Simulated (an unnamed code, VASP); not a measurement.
# Two plane-wave programs on BN

```xyz
2
Lattice="0.0000 1.8121 1.8121 1.8121 0.0000 1.8121 1.8121 1.8121 0.0000" Properties=species:S:1:pos:R:3 pbc="T T T"
B     0.0000    0.0000    0.0000
N     0.9060    0.9060    0.9060
```

Alike in both runs: task single point; functional LDA; k mesh 13 × 13 × 13; occupations fermi-dirac, width 0.01 eV; no spin polarisation.

```csv
,VASP,unnamed code
version,VASP 6.6.1,unnamed code
potentials or method,"VASP PAW LDA potentials, release 64 (B, N), cutoff 600 eV",plane-wave PAW DFT
valence electrons in the cell,8,8
```

|  | VASP | unnamed code | unnamed code less VASP |
| --- | --- | --- | --- |
| gap on the k mesh at the Fermi level (eV) | 4.41 | 4.42 | +0.011 |

LDA's correlation is that of Perdew and Zunger in VASP and of Perdew and Wang (1992) in the unnamed code.

How long it took:

|  | VASP | unnamed code |
| --- | --- | --- |
| wall time | not given | 0.79 s |
| run on | 1 core | 8 threads |
| processor | Intel Xeon Platinum 8259CL (Skylake/Cascade Lake) | Intel Xeon Platinum 8559C (Emerald Rapids) |
| launch command | `mpirun -np 1 vasp_std > vasp.out` | `dft run input.yaml --threads 8 --pin off --max-ram 18841MiB --backend cpu --events-out ev --progress --plain --runs-dir out` |

Each time is that of a single run on a host shared with other jobs, which can slow it. A time includes anything else that the run computed. The unnamed code was a development build. These times show the scale of the cost.
